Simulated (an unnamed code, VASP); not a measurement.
# One calculation of CuO, two programs

File INCAR:

```
SYSTEM = CuO
  ALGO = Normal
  EDIFF = 1E-6
  ENCUT = 1340
  GGA = PS
  GGA_COMPAT = .FALSE.
  ISIF = 2
  ISMEAR = -1
  LASPH = .TRUE.
  LCHARG = .FALSE.
  LREAL = .FALSE.
  LWAVE = .FALSE.
  NBANDS = 33
  NELM = 120
  PREC = Accurate
  SIGMA = 0.05
```

Contents of KPOINTS:

```
k-points
0
G
  8 8 5
  0 0 0
```

POSCAR

```
CuO
1.0
    1.9710583200     -2.1320145000      0.0000000000
    1.9710583200      2.1320145000      0.0000000000
    0.0000000000      0.0000000000      5.1559280000
Cu O
2 2
Direct
    0.5000000000      0.0000000000      0.0000000000
    0.0000000000      0.5000000000      0.5000000000
    0.5000000000      0.5000000000      0.2500000000
    0.5000000000      0.5000000000      0.7500000000
```

Contents of input.yaml:

```yaml
crystal:
  lattice:
    - [1.97105832, -2.1320145, 0.0]
    - [1.97105832, 2.1320145, 0.0]
    - [0.0, 0.0, 5.155928]
  atoms:
    - { symbol: Cu, position: [0.5, 0.0, 0.0] }
    - { symbol: Cu, position: [0.0, 0.5, 0.5] }
    - { symbol: O, position: [0.5, 0.5, 0.25] }
    - { symbol: O, position: [0.5, 0.5, 0.75] }
hamiltonian:
  xc: pbesol
  pseudopotentials: { kind: paw }
kpoints:
  mp_grid: { grid: [8, 8, 5] }
  band_path:
    path:
      - [[0.0, 0.0, 0.0], [0.463677429, 0.463677429, 0.0], [0.0, 0.5, 0.0], [0.0, 0.5, 0.5], [0.463677429, 0.463677429, 0.5], [0.0, 0.0, 0.5], [0.0, 0.0, 0.0], [-0.5, 0.5, 0.0], [-0.463677429, 0.536322571, 0.0], [-0.463677429, 0.536322571, 0.5], [-0.5, 0.5, 0.5], [-0.5, 0.5, 0.0]]
      - [[0.0, 0.0, 0.5], [-0.5, 0.5, 0.5]]
    npoints: 14
scf:
  occupations: { method: fermi_dirac, width: 0.05 }
  n_extra_bands: 10
output:
  forces: true
  stress: true
  eigenvalues: true
  fatbands: false
  write_density: true
  write_potential: true
  elf: true
  volumetric_format: npy
```

Alike in both runs: functional PBEsol; k mesh 8 × 8 × 5; occupations fermi-dirac, width 0.05 eV; no spin polarisation.

```csv
,VASP,unnamed code
version,VASP 6.6.1,unnamed code
potentials or method,"VASP PAW PBE potentials, release 64 (Cu_sv_GW, O_h)",unnamed-code PAW
plane-wave cutoff (eV),1340,420
valence electrons in the cell,50,50
task,single point,band structure
```

```csv
,VASP,unnamed code,unnamed code less VASP
gap on the k mesh at the Fermi level (eV),none,none,-
pressure (GPa),-3.8,-3.4,+0.37
"traceless stress, the component that is largest in VASP (GPa)",-1.76,-1.80,-0.045
```

VASP's potentials were made for PBE, not for PBEsol. A gap of «none» marks a metal or a gap that the smearing closes. With one functional, cell and mesh, what is left measures potentials, basis and numerics.

Cost of the runs:

- unnamed code: 20 s of wall time on 2 threads of an Intel Xeon at 2.5 GHz (Skylake/Cascade Lake), started by `dft run input.yaml --threads 2 --pin off --max-ram 5632MiB --backend cpu --events-out ev --progress --plain --runs-dir out`.

Each run was timed once on a host shared with other jobs, which can slow it. A time includes anything else that the run computed. The unnamed code was a development build.
